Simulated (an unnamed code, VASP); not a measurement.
# One calculation of KC2, two programs

```xyz
3
Lattice="2.6685 0.0000 0.0000 -1.3343 2.3110 0.0000 0.0000 0.0000 4.7950" Properties=species:S:1:pos:R:3 pbc="T T T"
K     0.0000    0.0000    0.0000
C     0.0000    1.5407    2.3975
C     1.3343    0.7703    2.3975
```

Alike in both runs: functional PBE; dispersion D3(BJ); k mesh 21 × 21 × 10; occupations gaussian, width 0.1 eV; no spin polarisation.

The unnamed code relaxed the structure, and its values are those at the end. VASP's run is a single point on that final structure, the one shown.

|  | VASP | unnamed code |
| --- | --- | --- |
| version | VASP 6.6.1 | unnamed code |
| potentials or method | VASP PAW PBE potentials, release 64 (K_sv, C) | scalar-relativistic, plane waves, PAW |
| plane-wave cutoff (eV) | 520 | 420 |
| valence electrons in the cell | 17 | 17 |

|  | VASP | unnamed code | unnamed code less VASP |
| --- | --- | --- | --- |
| gap on the k mesh at the Fermi level (eV) | none | none | - |
| pressure (GPa) | 1.2 | 0.0 | -1.17 |

A gap of «none» marks a metal or a gap that the smearing closes.

How long it took:

- unnamed code: 30 s of wall time on 1 thread of an Intel Xeon Platinum 8488C (Sapphire Rapids), started by `dft run input.yaml --threads 1 --pin off --max-ram 2048MiB --backend cpu --events-out ev --progress --plain --runs-dir out`.

Each run was timed once on a host shared with other jobs, which can slow it. The unnamed code's time covers its whole relaxation, of 5 steps. The unnamed code was a development build.
